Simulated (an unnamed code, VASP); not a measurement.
# Two plane-wave programs on CaO

Contents of INCAR:

```
SYSTEM = CaO
PREC     = Accurate       ! precision mode
ENCUT    = 520            ! plane-wave cutoff, eV
EDIFF    = 1E-6           ! SCF threshold, eV
ISMEAR   = 0              ! smearing method
SIGMA    = 0.05           ! smearing width, eV
LREAL    = .FALSE.        ! projectors in reciprocal space
LASPH    = .TRUE.         ! aspherical terms in the spheres
NELM     = 60             ! most SCF steps
ALGO     = Normal         ! electronic algorithm
ISIF     = 2              ! what is computed and relaxed
LWAVE    = .FALSE.        ! write WAVECAR
LCHARG   = .FALSE.        ! write CHGCAR
GGA      = PE             ! functional
NBANDS   = 24             ! bands
```

The input KPOINTS:

```
regular mesh
0
G
  9 9 6
  0 0 0
```

POSCAR

```
CaO
1.0
    3.9919758245      0.0299398187      0.0000000000
   -1.9700592687      3.4421825660      0.0000000000
    0.0000000000      0.0000000000      4.7848400100
Ca O
2 2
Direct
    0.3333333333      0.6666666667      0.7500000000
    0.6666666667      0.3333333333      0.2500000000
    0.3333333333      0.6666666667      0.2500000000
    0.6666666667      0.3333333333      0.7500000000
```

Input for the unnamed code:

```yaml
crystal:
  lattice:
    - [3.9919758245, 0.0299398187, 0.0]
    - [-1.9700592687, 3.442182566, 0.0]
    - [0.0, 0.0, 4.78484001]
  atoms:
    - { symbol: Ca, position: [0.3333333333, 0.6666666667, 0.75] }
    - { symbol: Ca, position: [0.6666666667, 0.3333333333, 0.25] }
    - { symbol: O, position: [0.3333333333, 0.6666666667, 0.25] }
    - { symbol: O, position: [0.6666666667, 0.3333333333, 0.75] }
basis:
  ecutwfc: 420
kpoints:
  mp_grid: { grid: [9, 9, 6] }
hamiltonian:
  xc: pbe
scf:
  occupations: { method: gaussian, width: 0.05 }
output:
  forces: true
  stress: true
  eigenvalues: true
```

Change from the starting cell: strain +0.0150 x Voigt [0, 0, 0, 0, 0, 1], atoms carried along.

Alike in both runs: task single point; functional PBE; k mesh 9 × 9 × 6; occupations gaussian, width 0.05 eV; no spin polarisation.

```csv
,VASP,unnamed code
version,VASP 6.6.1,unnamed code
potentials or method,"VASP PAW PBE potentials, release 64 (Ca_sv, O)","scalar-relativistic, plane waves, PAW"
plane-wave cutoff (eV),520,420
valence electrons in the cell,32,32
```

|  | VASP | unnamed code | unnamed code less VASP |
| --- | --- | --- | --- |
| gap on the k mesh at the Fermi level (eV) | 3.16 | 3.18 | +0.015 |
| least direct gap on the mesh (eV) | 3.16 | 3.18 | +0.015 |
| pressure (GPa) | 1.5 | 1.0 | -0.49 |
| traceless stress, the component that is largest in VASP (GPa) | -0.61 | -0.60 | +0.016 |
| rms of the force components (eV/Å) | 0.050 | 0.047 | -0.0026 |

Atom by atom the forces differ by 0.003 eV/Å (rms over components).
